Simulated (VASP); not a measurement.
# HfN (Fm-3m) in VASP: relaxation of cell and atoms with PBE

Aim: the relaxation of cell and atoms of HfN with PBE.

Program: VASP 6.6.1. These are calculated values, not measurements. Logs are shortened: lines on timing, memory, paths and dates and some standing lists are left out, and cuts for length are marked.

## (1) The cell of the first run

Symmetry: Fm-3m, No. 225, cubic system. Conventional cell: a = 4.550 Å, b = 4.550 Å, c = 4.550 Å, α = 90.00°, β = 90.00°, γ = 90.00°. Hf (site symmetry m-3m) has 6 N at 2.27 Å within 3.0 Å. N (site symmetry m-3m) has 6 Hf at 2.27 Å within 3.0 Å.

## (2) Relaxation of cell and atoms, PBE

INCAR

```
SYSTEM = HfN
ALGO = Normal ; EDIFF = 1E-7
EDIFFG = -0.002 ; ENCUT = 600
GGA = PE ; GGA_COMPAT = .FALSE.
IBRION = 2 ; ISIF = 3
ISMEAR = 0 ; LASPH = .TRUE.
LCHARG = .FALSE. ; LREAL = .FALSE.
LWAVE = .FALSE. ; NELM = 120
NELMIN = 4 ; NSW = 100
PREC = Accurate ; SIGMA = 0.1
```

KPOINTS

```
k-points
0
G
  16 16 16
  0 0 0
```

POSCAR

```
HfN
1.0
    0.0000000000      2.2749328002      2.2749328002
    2.2749328002      0.0000000000      2.2749328002
    2.2749328002      2.2749328002      0.0000000000
Hf N
1 1
Direct
    0.0000000000      0.0000000000      0.0000000000
    0.5000000000      0.5000000000      0.5000000000
```

Potentials or basis: VASP PAW PBE potentials, release 64 (Hf_pv, N).

The run is started by

```
cat potpaw_PBE.64/Hf_pv/POTCAR potpaw_PBE.64/N/POTCAR > POTCAR
mpirun -np 1 vasp_std > vasp.out
```

OUTCAR:

```text
SYSTEM = HfN
   EDIFF = 1E-7
   EDIFFG = -0.002
   ENCUT = 600
   GGA = PE
   IBRION = 2
   ISIF = 3
   ISMEAR = 0
   LASPH = .TRUE.
   LREAL = .FALSE.
   NELM = 120
   NELMIN = 4
   NSW = 100
   PREC = Accurate

 ion  position               nearest neighbor table
   1  0.000  0.000  0.000-   2 2.27   2 2.27   2 2.27   2 2.27   2 2.27   2 2.27
   2  0.500  0.500  0.500-   1 2.27   1 2.27   1 2.27   1 2.27   1 2.27   1 2.27

  LATTYP: Found a face centered cubic cell.
 ALAT       =     4.5498656004

  Lattice vectors:

 A1 = (   0.0000000000,   2.2749328002,   2.2749328002)
 A2 = (   2.2749328002,   0.0000000000,   2.2749328002)
 A3 = (   2.2749328002,   2.2749328002,   0.0000000000)

Analysis of symmetry for initial positions (statically):
=====================================================================
 Subroutine PRICEL returns:
 Original cell was already a primitive cell.

 Routine SETGRP: Setting up the symmetry group for a
 face centered cubic supercell.

 Subroutine GETGRP returns: Found 48 space group operations
 (whereof 48 operations were pure point group operations)
 out of a pool of 48 trial point group operations.

The static configuration has the point symmetry O_h .

Analysis of symmetry for dynamics (positions and initial velocities):
=====================================================================
 Subroutine PRICEL returns:
 Original cell was already a primitive cell.

 Routine SETGRP: Setting up the symmetry group for a
 face centered cubic supercell.

 Subroutine GETGRP returns: Found 48 space group operations
 (whereof 48 operations were pure point group operations)
 out of a pool of 48 trial point group operations.

The dynamic configuration has the point symmetry O_h .

 Subroutine INISYM returns: Found 48 space group operations
 (whereof 48 operations are pure point group operations),
 and found     1 'primitive' translations

----------------------------------------------------------------------------------------

                                     Primitive cell

  volume of cell :      23.5470

  direct lattice vectors                    reciprocal lattice vectors
     0.000000000  2.274932800  2.274932800    -0.219786712  0.219786712  0.219786712
     2.274932800  0.000000000  2.274932800     0.219786712 -0.219786712  0.219786712
     2.274932800  2.274932800  0.000000000     0.219786712  0.219786712 -0.219786712

  length of vectors
     3.217240820  3.217240820  3.217240820     0.380681752  0.380681752  0.380681752

  position of ions in fractional coordinates (direct lattice)
     0.000000000  0.000000000  0.000000000
     0.500000000  0.500000000  0.500000000

  ion indices of the primitive-cell ions
   primitive index   ion index
                 1           1
                 2           2

----------------------------------------------------------------------------------------

 KPOINTS: k-points

Automatic generation of k-mesh.
 Grid dimensions read from file:
 generate k-points for:   16   16   16

 Generating k-lattice:

  Cartesian coordinates                     Fractional coordinates (reciprocal lattice)
    -0.013736669  0.013736669  0.013736669     0.062500000  0.000000000  0.000000000
     0.013736669 -0.013736669  0.013736669     0.000000000  0.062500000  0.000000000
     0.013736669  0.013736669 -0.013736669     0.000000000  0.000000000  0.062500000

  Length of vectors
     0.023792609  0.023792609  0.023792609

  Shift w.r.t. Gamma in fractional coordinates (k-lattice)
     0.000000000  0.000000000  0.000000000

 Subroutine IBZKPT returns following result:
 ===========================================

 Found    145 irreducible k-points:

 Following reciprocal coordinates:
            Coordinates               Weight
  0.000000  0.000000  0.000000      1.000000
  0.062500  0.000000  0.000000      8.000000
  0.125000  0.000000  0.000000      8.000000
  0.187500  0.000000  0.000000      8.000000
  0.250000  0.000000  0.000000      8.000000
  0.312500  0.000000  0.000000      8.000000
[... 16 lines left out ...]
 -0.125000  0.062500  0.000000     24.000000
 -0.062500  0.062500  0.000000     12.000000
 [... further k-points ...]
   k-points           NKPTS =    145   k-points in BZ     NKDIM =    145   number of bands    NBANDS=     11
   number of dos      NEDOS =    301   number of ions     NIONS =      2
   total plane-waves  NPLWV =  21952
   dimension x,y,z NGX =    28 NGY =   28 NGZ =   28
   dimension x,y,z NGXF=    56 NGYF=   56 NGZF=   56
   ions per type =               1   1
   NGX,Y,Z   is equivalent  to a cutoff of  14.47, 14.47, 14.47 a.u.
   NGXF,Y,Z  is equivalent  to a cutoff of  28.94, 28.94, 28.94 a.u.
 SYSTEM =  HfN
   PREC   = accura    normal or accurate (medium, high low for compatibility)
   ISTART =      0    job   : 0-new  1-cont  2-samecut
   ICHARG =      2    charge: 1-file 2-atom 10-const
   ISPIN  =      1    spin polarized calculation?
   LNONCOLLINEAR =      F non collinear calculations
   LSORBIT =      F    spin-orbit coupling
   LASPH  =      T    aspherical Exc in radial PAW
   ENCUT  =  600.0 eV  44.10 Ry    6.64 a.u.   6.43  6.43  6.43*2*pi/ulx,y,z
   NELM   =    120;   NELMIN=  4; NELMDL= -5     # of ELM steps
   EDIFF  = 0.1E-06   stopping-criterion for ELM
   LREAL  =      F    real-space projection
   EDIFFG = -.2E-02   stopping-criterion for IOM
   NSW    =    100    number of steps for IOM
   IBRION =      2    ionic relax: 0-MD 1-quasi-New 2-CG
   NFREE  =      1    steps in history (QN), initial steepest desc. (CG)
   ISIF   =      3    stress and relaxation
   ISYM   =      2    0-nonsym 1-usesym 2-fastsym
   POTIM  = 0.5000    time-step for ionic-motion
   TEBEG  =    0.0;   TEEND  =   0.0 temperature during run
   PSTRESS=    0.0 pullay stress
   NELECT =      15.0000    total number of electrons
   NUPDOWN=      -1.0000    fix difference up-down
   EMIN   =  10.00;   EMAX   =-10.00  energy-range for DOS
   EFERMI =   0.00;   METHOD = LEGACY
   ISMEAR =     0;   SIGMA  =   0.10  broadening in eV -4-tet -1-fermi 0-gaus
   EFERMI_NEDOS =   21; number of points for ismear=-14 and -15
   IALGO  =     38    algorithm
   IMIX   =      4    mixing-type and parameters
     AMIX     =   0.40;   BMIX     =  1.00
     AMIX_MAG =   1.60;   BMIX_MAG =  1.00
  volume/ion in A,a.u.               =      11.77        79.45
  Fermi-wavevector in a.u.,A,eV,Ry     =   1.408618  2.661903 26.996757  1.984206
  Thomas-Fermi vector in A             =   2.530758
   LORBIT       =      0    0 simple, 1 ext, 2 COOP (PROOUT), +10 PAW based schemes
   GGA     = PE    functional components
   LHFCALC =     F    Hartree Fock is set to
   AEXX    =    0.0000 exact exchange contribution
   IVDW    =     0    specifies the selected vdW correction
   LEPSILON=     F    determine dielectric tensor
   LRPA    =     F    only Hartree local field effects (RPA)
 conjugate gradient relaxation of ions
 non-spin polarized calculation
 Gauss-broadening in eV      SIGMA  =   0.10
  energy-cutoff  :      600.00
  volume of cell :       23.55
 maximum number of plane-waves:       817
 NGX is ok and might be reduce to    28

--------------------------------------- Ionic step        1  -------------------------------------------

 number of electron      15.0000000 magnetization

 Free energy of the ion-electron system (eV)
  ---------------------------------------------------
  ext. energy  EPLUGINS =         0.00000000
  ---------------------------------------------------
  free energy    TOTEN  =       -21.76023052 eV

  energy without entropy =      -21.75726676  energy(sigma->0) =      -21.75874864

------------------------ aborting loop because EDIFF is reached ----------------------------------------

  FORCE on cell =-STRESS in cart. coord.  units (eV):
  Direction    XX          YY          ZZ          XY          YZ          ZX
  --------------------------------------------------------------------------------------
  -------------------------------------------------------------------------------------
  Total       -0.4111718     -0.4111718     -0.4111718      0.0000000      0.0000000      0.0000000
  in kB      -27.9768078    -27.9768078    -27.9768078      0.0000000      0.0000000      0.0000000
  external PRESSURE =     -27.9768078 kB  Pullay stress =       0.0000000 kB
[... 57 lines left out ...]
  energy  without entropy=      -21.7520887068  energy(sigma->0) =      -21.75354858

--------------------------------------- Ionic step        3  -------------------------------------------

 number of electron      15.0000001 magnetization

 Free energy of the ion-electron system (eV)
  ---------------------------------------------------
  ext. energy  EPLUGINS =         0.00000000
  ---------------------------------------------------
  free energy    TOTEN  =       -21.76243085 eV

  energy without entropy =      -21.75948362  energy(sigma->0) =      -21.76095723

 E-fermi :   8.2924     XC(G=0): -12.6774

 val. band max:        8.2919731440   @ k =  -0.1250   0.0625   0.0000
 cond. band min:       8.2961966290   @ k =   0.3750   0.1250   0.0000
 fundamental gap:      0.0042234850
 Fermi energy:         8.2923857952

 k-point     1 :       0.0000    0.0000    0.0000
  band No.  band energies     occupation
      1     -22.9031      2.00000
      2     -22.9031      2.00000
      3     -22.9031      2.00000
      4      -9.1568      2.00000
      5       5.2763      2.00000
      6       5.2763      2.00000
      7       5.2763      2.00000
      8       7.9506      2.00000
      9       7.9506      2.00000
     10       7.9506      2.00000
     11       9.9882      0.00000
[... 309 lines left out ...]
 k-point    24 :      -0.0625    0.0625    0.0000
  band No.  band energies     occupation
      1     -22.9951      2.00000
      2     -22.9263      2.00000
      3     -22.9050      2.00000
      4      -8.9271      2.00000
      5       4.2646      2.00000
      6       4.6241      2.00000
      7       4.9317      2.00000
      8       8.1106      1.98985
      9       8.1227      1.98361
     10       8.5536      0.00022
     11      10.2869      0.00000

 [... further k-points ...]

------------------------ aborting loop because EDIFF is reached ----------------------------------------

  FORCE on cell =-STRESS in cart. coord.  units (eV):
  Direction    XX          YY          ZZ          XY          YZ          ZX
  --------------------------------------------------------------------------------------
  -------------------------------------------------------------------------------------
  Total       -0.0009710     -0.0009710     -0.0009710      0.0000000      0.0000000      0.0000000
  in kB       -0.0667687     -0.0667687     -0.0667687      0.0000000      0.0000000      0.0000000
  external PRESSURE =      -0.0667687 kB  Pullay stress =       0.0000000 kB
[... 17 lines left out ...]
  FREE ENERGIE OF THE ION-ELECTRON SYSTEM (eV)
  ---------------------------------------------------
  free  energy   TOTEN  =       -21.7624308483 eV

  energy  without entropy=      -21.7594836165  energy(sigma->0) =      -21.76095723

 reached required accuracy - stopping structural energy minimisation
```

Wall time 1.8 min (1 thread of Intel Xeon 8481C, shared host); peak memory 0.21 GiB.

Results:

```yaml
Free_energy: -21.7624 eV
Relaxed_volume: 11.65 Å³/atom
Relaxed_cell: a = 3.206 Å, b = 3.206 Å, c = 3.206 Å, α = 60.00°, β = 60.00°, γ = 60.00°
Space_group_after_relaxing_to_0.1_Å: Fm-3m (No. 225)
Energy_gained_by_relaxing: 1.1 meV/atom
Ionic_steps: 3
Pressure_after_relaxing: 0.0 GPa
Band_gap_on_the_k_mesh: zero (an odd number of electrons rules out a gap without spin polarisation)
```

Step by step:
```
step  energy change (eV)  largest force (eV/Å)  pressure (GPa)  volume (Å³)
   1              0.0000                0.0000           -2.80        23.55
   2              0.0052                0.0000            5.45        22.85
   3             -0.0022                0.0000           -0.01        23.30
```

Final structure:
```
Hf N
1.0
     0.00000    2.26693    2.26693
     2.26693    0.00000    2.26693
     2.26693    2.26693    0.00000
Hf N
1 1
Direct
  0.00000 0.00000 0.00000
  0.50000 0.50000 0.50000
```

Caveat: spin-orbit coupling is left out, which moves the levels of the heavy elements; an odd number of electrons without spin polarisation forces a metal; a magnetic or distorted state may lie lower.
